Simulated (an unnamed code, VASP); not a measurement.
**RuS2: VASP beside the unnamed code**

```xyz
12
Lattice="5.6490 0.0000 0.0000 0.0000 5.6490 0.0000 0.0000 0.0000 5.6490" Properties=species:S:1:pos:R:3 pbc="T T T"
Ru    0.0000    2.8245    2.8245
Ru    2.8245    2.8245    0.0000
Ru    2.8245    0.0000    2.8245
Ru    0.0000    0.0000    0.0000
S     2.1844    0.6401    5.0088
S     0.6401    5.0088    2.1844
S     5.0088    2.1844    0.6401
S     3.4646    3.4646    3.4646
S     2.1844    2.1844    2.1844
S     0.6401    3.4646    5.0088
S     5.0088    0.6401    3.4646
S     3.4646    5.0088    0.6401
```

Alike in both runs: functional PBE; k mesh 6 × 6 × 6; occupations gaussian, width 0.02 eV; no spin polarisation.

The unnamed code relaxed the structure, and its values are those at the end. VASP's run is a single point on that final structure, the one shown.

|  | VASP | unnamed code |
| --- | --- | --- |
| version | VASP 6.6.1 | unnamed code |
| potentials or method | VASP PAW PBE potentials, release 64 (Ru_pv, S) | scalar-relativistic, plane waves, PAW |
| plane-wave cutoff (eV) | 520 | 420 |
| valence electrons in the cell | 104 | 112 |

```tsv
	VASP	unnamed code	unnamed code less VASP
gap on the k mesh at the Fermi level (eV)	0.59	0.59	+0.003
least direct gap on the mesh (eV)	0.81	0.81	+0.002
pressure (GPa)	-0.3	0.0	+0.25
rms of the force components (eV/Å)	0.017	0.001	-0.0162
```

The functional is the same, so the differences come from potentials, cutoffs and numerics. VASP's potentials hold 104 valence electrons a cell and the unnamed code's 112, so a difference there can come from the potentials and not from the codes.

Time and hardware:

|  | VASP | unnamed code |
| --- | --- | --- |
| wall time | not given | 61 s |
| run on | 1 core | 1 thread |
| processor | Intel Xeon Platinum 8259CL (Skylake/Cascade Lake) | AMD EPYC 7B13 (Zen 3) |
| launch command | `mpirun -np 1 vasp_std > vasp.out` | `dft run input.yaml --threads 1 --pin off --max-ram 2560MiB --backend cpu --events-out ev --progress --plain --runs-dir out` |

Each time is that of a single run on a shared host, so it is rough. The unnamed code's time covers its whole relaxation, of 5 steps. The unnamed code was a development build.
